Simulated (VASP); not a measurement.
# C5N3 (P-62m) in VASP: notebook

The runs below take C5N3 through single point, with PBE.

All numbers are computed with VASP 6.6.1; they aren't measurements. Logs are shortened: lines on timing, memory, paths and dates and some standing lists are left out, and cuts for length are marked.

### Step 1. The cell of the first run

The structure is hexagonal, space group P-62m (No. 189). The conventional cell has a = 5.892 Å, b = 5.892 Å, c = 3.274 Å, α = 90.00°, β = 90.00°, γ = 120.00°. C (site symmetry m2m) has 4 C at 2.33 to 2.34 Å and 6 N at 2.46 to 2.95 Å within 3.1 Å. C (site symmetry -6) has 3 C at 2.33 Å and 6 N at 2.51 Å within 3.1 Å. N (site symmetry m2m) has 10 C at 2.46 to 2.95 Å and 6 N at 3.27 to 3.30 Å within 3.3 Å.

The cell was generated, and may not be a known phase.

### Step 2. Single point, PBE

Contents of INCAR:

```
SYSTEM = C5N3
ALGO = Normal
EDIFF = 1E-6
ENCUT = 600
GGA = PE
GGA_COMPAT = .FALSE.
ISIF = 2
ISMEAR = 0
LASPH = .TRUE.
LCHARG = .FALSE.
LREAL = .FALSE.
LWAVE = .FALSE.
NBANDS = 28
NELM = 120
PREC = Accurate
SIGMA = 0.1
```

Contents of KPOINTS:

```
k-points
0
G
  3 3 6
  0 0 0
```

Contents of POSCAR:

```
C5N3
1.0
    5.8917641700      0.0000000000      0.0000000000
   -2.9458820800      5.1024174400      0.0000000000
    0.0000000000      0.0000000000      3.2737894400
C N
5 3
Direct
    0.2293146400      0.0000000000      0.0000000000
    0.0000000000      0.2293146400      0.0000000000
    0.7706853600      0.7706853600      0.0000000000
    0.3333333300      0.6666666700      0.0000000000
    0.6666666700      0.3333333300      0.0000000000
    0.6453004900      0.0000000000      0.5000000000
    0.0000000000      0.6453004900      0.5000000000
    0.3546995100      0.3546995100      0.5000000000
```

Potentials or basis: VASP PAW PBE potentials, release 64 (C, N).

Command:

```
cat potpaw_PBE.64/C/POTCAR potpaw_PBE.64/N/POTCAR > POTCAR
mpirun -np 1 vasp_std > vasp.out
```

OUTCAR:

```text
SYSTEM = C5N3
   EDIFF = 1E-6
   ENCUT = 600
   GGA = PE
   ISIF = 2
   ISMEAR = 0
   LASPH = .TRUE.
   LREAL = .FALSE.
   NELM = 120
   PREC = Accurate

 ion  position               nearest neighbor table
   1  0.229  0.000  0.000-
   2  0.000  0.229  0.000-
   3  0.771  0.771  0.000-
   4  0.333  0.667  0.000-
   5  0.667  0.333  0.000-
   6  0.645  0.000  0.500-
   7  0.000  0.645  0.500-
   8  0.355  0.355  0.500-

  LATTYP: Found a hexagonal cell.
 ALAT       =     5.8917641700
 C/A-ratio  =     0.5556552071

  Lattice vectors:

 A1 = (   5.8917641700,   0.0000000000,   0.0000000000)
 A2 = (  -2.9458820800,   5.1024174400,   0.0000000000)
 A3 = (   0.0000000000,   0.0000000000,   3.2737894400)

Analysis of symmetry for initial positions (statically):
=====================================================================
 Subroutine PRICEL returns:
 Original cell was already a primitive cell.

 Routine SETGRP: Setting up the symmetry group for a
 hexagonal supercell.

 Subroutine GETGRP returns: Found 12 space group operations
 (whereof 12 operations were pure point group operations)
 out of a pool of 24 trial point group operations.

The static configuration has the point symmetry D_3h.

Analysis of symmetry for dynamics (positions and initial velocities):
=====================================================================
 Subroutine PRICEL returns:
 Original cell was already a primitive cell.

 Routine SETGRP: Setting up the symmetry group for a
 hexagonal supercell.

 Subroutine GETGRP returns: Found 12 space group operations
 (whereof 12 operations were pure point group operations)
 out of a pool of 24 trial point group operations.

The dynamic configuration has the point symmetry D_3h.

 Subroutine INISYM returns: Found 12 space group operations
 (whereof 12 operations are pure point group operations),
 and found     1 'primitive' translations

----------------------------------------------------------------------------------------

                                     Primitive cell

[... 87 lines left out ...]
   ENCUT  =  600.0 eV  44.10 Ry    6.64 a.u.  11.77 11.77  6.54*2*pi/ulx,y,z
   NELM   =    120;   NELMIN=  2; NELMDL= -5     # of ELM steps
   EDIFF  = 0.1E-05   stopping-criterion for ELM
   LREAL  =      F    real-space projection
   EDIFFG = 0.1E-04   stopping-criterion for IOM
   NSW    =      0    number of steps for IOM
   IBRION =     -1    ionic relax: 0-MD 1-quasi-New 2-CG
   NFREE  =      0    steps in history (QN), initial steepest desc. (CG)
   ISIF   =      2    stress and relaxation
   ISYM   =      2    0-nonsym 1-usesym 2-fastsym
   POTIM  = 0.5000    time-step for ionic-motion
   TEBEG  =    0.0;   TEEND  =   0.0 temperature during run
   PSTRESS=    0.0 pullay stress
   NELECT =      35.0000    total number of electrons
   NUPDOWN=      -1.0000    fix difference up-down
   EMIN   =  10.00;   EMAX   =-10.00  energy-range for DOS
   EFERMI =   0.00;   METHOD = LEGACY
   ISMEAR =     0;   SIGMA  =   0.10  broadening in eV -4-tet -1-fermi 0-gaus
   EFERMI_NEDOS =   21; number of points for ismear=-14 and -15
   IALGO  =     38    algorithm
   IMIX   =      4    mixing-type and parameters
     AMIX     =   0.40;   BMIX     =  1.00
     AMIX_MAG =   1.60;   BMIX_MAG =  1.00
  volume/ion in A,a.u.               =      12.30        83.02
  Fermi-wavevector in a.u.,A,eV,Ry     =   1.159863  2.191824 18.303686  1.345283
  Thomas-Fermi vector in A             =   2.296452
   LORBIT       =      0    0 simple, 1 ext, 2 COOP (PROOUT), +10 PAW based schemes
   GGA     = PE    functional components
   LHFCALC =     F    Hartree Fock is set to
   AEXX    =    0.0000 exact exchange contribution
   IVDW    =     0    specifies the selected vdW correction
   LEPSILON=     F    determine dielectric tensor
   LRPA    =     F    only Hartree local field effects (RPA)
 non-spin polarized calculation
 Gauss-broadening in eV      SIGMA  =   0.10
  energy-cutoff  :      600.00
  volume of cell :       98.42
 maximum number of plane-waves:      3343
 NGX is ok and might be reduce to    48

 number of electron      35.0000002 magnetization

 Free energy of the ion-electron system (eV)
  ---------------------------------------------------
  ext. energy  EPLUGINS =         0.00000000
  ---------------------------------------------------
  free energy    TOTEN  =       -32.29020052 eV

  energy without entropy =      -32.25214385  energy(sigma->0) =      -32.27117219

 E-fermi :   0.9838     XC(G=0): -10.1145

 val. band max:        0.9759288358   @ k =   0.0000   0.0000   0.5000
 cond. band min:       1.0574435571   @ k =   0.3333   0.0000   0.3333
 fundamental gap:      0.0815147213
 Fermi energy:         0.9838051993

 k-point     1 :       0.0000    0.0000    0.0000
  band No.  band energies     occupation
      1     -13.2633      2.00000
      2     -11.3970      2.00000
      3     -11.3970      2.00000
      4      -7.9868      2.00000
      5      -7.8435      2.00000
      6      -7.3862      2.00000
[... 361 lines left out ...]
     27       4.3240      0.00000
     28       4.3241      0.00000

------------------------ aborting loop because EDIFF is reached ----------------------------------------

  FORCE on cell =-STRESS in cart. coord.  units (eV):
  Direction    XX          YY          ZZ          XY          YZ          ZX
  --------------------------------------------------------------------------------------
  -------------------------------------------------------------------------------------
  Total      -20.9793585    -20.9793585    -18.7816933     -0.0000000      0.0000000      0.0000000
  in kB     -341.5314506   -341.5314501   -305.7547710     -0.0000003      0.0000000      0.0000000
  external PRESSURE =    -329.6058906 kB  Pullay stress =       0.0000000 kB

 VOLUME and BASIS-vectors are now :
 -----------------------------------------------------------------------------
  energy-cutoff  :      600.00
  volume of cell :       98.42
      direct lattice vectors                 reciprocal lattice vectors
     5.891764170  0.000000000  0.000000000     0.169728450  0.097992766  0.000000000
    -2.945882080  5.102417440  0.000000000     0.000000000  0.195985533  0.000000000
     0.000000000  0.000000000  3.273789440     0.000000000  0.000000000  0.305456419

 POSITION                                       TOTAL-FORCE (eV/Angst)
 -----------------------------------------------------------------------------------
      1.35107      0.00000      0.00000        -0.985093     -0.000000     -0.000000
     -0.67553      1.17006      0.00000         0.492546     -0.853115      0.000000
      2.27035      3.93236      0.00000         0.492546      0.853115     -0.000000
     -0.00000      3.40161      0.00000        -0.000000     -0.000000     -0.000000
      2.94588      1.70081      0.00000        -0.000000     -0.000000     -0.000000
      3.80196      0.00000      1.63689         0.856191     -0.000000      0.000000
     -1.90098      3.29259      1.63689        -0.428095      0.741483     -0.000000
      1.04490      1.80982      1.63689        -0.428095     -0.741483      0.000000
 -----------------------------------------------------------------------------------
    total drift:                               -0.000000     -0.000000      0.000000

  FREE ENERGIE OF THE ION-ELECTRON SYSTEM (eV)
  ---------------------------------------------------
  free  energy   TOTEN  =       -32.2902005195 eV

  energy  without entropy=      -32.2521438508  energy(sigma->0) =      -32.27117219
```

OSZICAR:

```text
N       E                     dE             d eps       ncg     rms          rms(c)
DAV:   1     0.117015165580E+03    0.11702E+03   -0.17737E+04   672   0.125E+03
DAV:   2    -0.230368876892E+02   -0.14005E+03   -0.13084E+03   864   0.225E+02
DAV:   3    -0.333181118800E+02   -0.10281E+02   -0.98199E+01   900   0.549E+01
DAV:   4    -0.336730257502E+02   -0.35491E+00   -0.35047E+00   960   0.952E+00
DAV:   5    -0.336826856047E+02   -0.96599E-02   -0.96400E-02   908   0.160E+00    0.915E+00
DAV:   6    -0.380552292491E+02   -0.43725E+01   -0.37453E+01  1072   0.202E+01    0.186E+01
DAV:   7    -0.322529304582E+02    0.58023E+01   -0.13063E+01  1076   0.129E+01    0.209E+00
DAV:   8    -0.323024803100E+02   -0.49550E-01   -0.11125E+00   856   0.493E+00    0.131E+00
DAV:   9    -0.322901799056E+02    0.12300E-01   -0.94087E-02  1016   0.131E+00    0.351E-01
DAV:  10    -0.322897837465E+02    0.39616E-03   -0.72363E-03   984   0.473E-01    0.182E-01
DAV:  11    -0.322904922256E+02   -0.70848E-03   -0.18029E-03  1000   0.209E-01    0.172E-01
DAV:  12    -0.322901905014E+02    0.30172E-03   -0.88268E-04  1060   0.119E-01    0.176E-02
DAV:  13    -0.322902013224E+02   -0.10821E-04   -0.54199E-05   764   0.404E-02    0.879E-03
DAV:  14    -0.322902005195E+02    0.80281E-06   -0.26762E-06   640   0.854E-03
   1 F= -.32290201E+02 E0= -.32271172E+02  d E =-.380567E-01
```

stdout:

```text
POSCAR found type information on POSCAR C N
 POSCAR found :  2 types and       8 ions
 scaLAPACK will be used
 LDA part: xc-table for (Slater+PW92), standard interpolation
 POSCAR, INCAR and KPOINTS ok, starting setup
 FFT: planning ... GRIDC
 FFT: planning ... GRID_SOFT
 FFT: planning ... GRID
 WAVECAR not read
 entering main loop
```

Wall time 35 s (1 thread of Intel Xeon Platinum 8259CL at 2.50GHz (Skylake/Cascade Lake), shared host); peak memory 0.24 GiB.

What came out:

```yaml
Free_energy: -32.2902 eV
Pressure: -33.0 GPa
Largest_force: 0.985 eV/Å
Band_gap_on_the_k_mesh: zero (an odd number of electrons rules out a gap without spin polarisation)
```

Forces in eV/Å, atoms in the order of the input:
```
C   -0.985  0.000  0.000
C    0.493 -0.853  0.000
C    0.493  0.853  0.000
C    0.000  0.000  0.000
C    0.000  0.000  0.000
N    0.856  0.000  0.000
N   -0.428  0.741  0.000
N   -0.428 -0.741  0.000
```

Stress tensor (GPa, compression positive):
```
-34.15   0.00   0.00
  0.00 -34.15   0.00
  0.00   0.00 -30.58
```

Caveat: the k points lie up to 0.41 Å⁻¹ apart, too coarse for converged energies and pressures of a metal; an odd number of electrons without spin polarisation forces a metal; a magnetic or distorted state may lie lower.

### Step 3. Single point, PBE, collinear spin, ferromagnetic start

Contents of INCAR:

```
PREC = Accurate
ENCUT = 600
EDIFF = 1E-6
ISMEAR = 0
SIGMA = 0.1
LREAL = F
LASPH = T
NELM = 200
ALGO = Normal
ISIF = 2
LWAVE = F
LCHARG = F
ISPIN = 2
MAGMOM = 1 1 1 1 1 1 1 1
LORBIT = 11
GGA = PE
NBANDS = 32
GGA_COMPAT = F
```

Contents of KPOINTS:

```
regular mesh
0
Gamma
  3 3 6
```

POSCAR is that of step 2.

Potentials or basis: VASP PAW PBE potentials, release 64 (C, N).

Command:

```
cat potpaw_PBE.64/C/POTCAR potpaw_PBE.64/N/POTCAR > POTCAR
mpirun -np 1 vasp_std > vasp.out
```

OUTCAR:

```text
PREC = Accurate
   ENCUT = 600
   EDIFF = 1E-6
   ISMEAR = 0
   LREAL = F
   LASPH = T
   NELM = 200
   ISIF = 2
   ISPIN = 2
   LORBIT = 11
   GGA = PE

 ion  position               nearest neighbor table
   1  0.229  0.000  0.000-
   2  0.000  0.229  0.000-
   3  0.771  0.771  0.000-
   4  0.333  0.667  0.000-
   5  0.667  0.333  0.000-
   6  0.645  0.000  0.500-
   7  0.000  0.645  0.500-
   8  0.355  0.355  0.500-

  LATTYP: Found a hexagonal cell.
 ALAT       =     5.8917641700
 C/A-ratio  =     0.5556552071
[... 997 lines left out ...]
      1.35107      0.00000      0.00000        -0.808221      0.000000     -0.000000
     -0.67553      1.17006      0.00000         0.404110     -0.699940     -0.000000
      2.27035      3.93236      0.00000         0.404110      0.699940      0.000000
     -0.00000      3.40161      0.00000         0.000000      0.000000      0.000000
      2.94588      1.70081      0.00000         0.000000      0.000000      0.000000
      3.80196      0.00000      1.63689         0.806648      0.000000      0.000000
     -1.90098      3.29259      1.63689        -0.403324      0.698578      0.000000
      1.04490      1.80982      1.63689        -0.403324     -0.698578      0.000000
 -----------------------------------------------------------------------------------
    total drift:                               -0.000000     -0.000000      0.000000

  FREE ENERGIE OF THE ION-ELECTRON SYSTEM (eV)
  ---------------------------------------------------
  free  energy   TOTEN  =       -32.5299230637 eV

  energy  without entropy=      -32.5045932218  energy(sigma->0) =      -32.51725814

 total charge

# of ion       s       p       d       tot
------------------------------------------
    1        1.063   0.863   0.000   1.926
    2        1.063   0.863   0.000   1.926
    3        1.063   0.863   0.000   1.926
    4        1.074   0.843   0.000   1.917
    5        1.074   0.843   0.000   1.917
    6        1.380   1.874   0.000   3.254
    7        1.380   1.874   0.000   3.254
    8        1.380   1.874   0.000   3.254
--------------------------------------------------
tot          9.479   9.896   0.000  19.375

 magnetization (x)

# of ion       s       p       d       tot
------------------------------------------
    1        0.004  -0.129   0.000  -0.125
    2        0.004  -0.129   0.000  -0.125
    3        0.004  -0.129   0.000  -0.125
    4        0.008  -0.206   0.000  -0.198
    5        0.008  -0.206   0.000  -0.198
    6        0.011   0.790   0.000   0.801
    7        0.011   0.790   0.000   0.801
    8        0.011   0.790   0.000   0.801
--------------------------------------------------
tot          0.061   1.570   0.000   1.631
```

Wall time 90 s (1 thread of Intel Xeon Platinum 8259CL at 2.50GHz (Skylake/Cascade Lake), shared host); peak memory 0.31 GiB.

Results:

```yaml
Free_energy: -32.5299 eV
Pressure: -29.8 GPa
Largest_force: 0.808 eV/Å
Net_moment: 1.92 μB per cell
Site_moments: C -0.12, -0.20 (each value once); N +0.80 μB
Valence_electrons_inside_the_program's_atomic_spheres: C 1.93, 1.92 (each value once); N 3.25
```

Forces in eV/Å, atoms in the order of the input:
```
C   -0.808  0.000  0.000
C    0.404 -0.700  0.000
C    0.404  0.700  0.000
C    0.000  0.000  0.000
C    0.000  0.000  0.000
N    0.807  0.000  0.000
N   -0.403  0.699  0.000
N   -0.403 -0.699  0.000
```

Stress tensor (GPa, compression positive):
```
-32.63   0.00   0.00
  0.00 -32.63   0.00
  0.00   0.00 -24.07
```

Caveat: the k points lie up to 0.41 Å⁻¹ apart.

The gap in the log of VASP goes by the Fermi energy; the results here count the filled bands.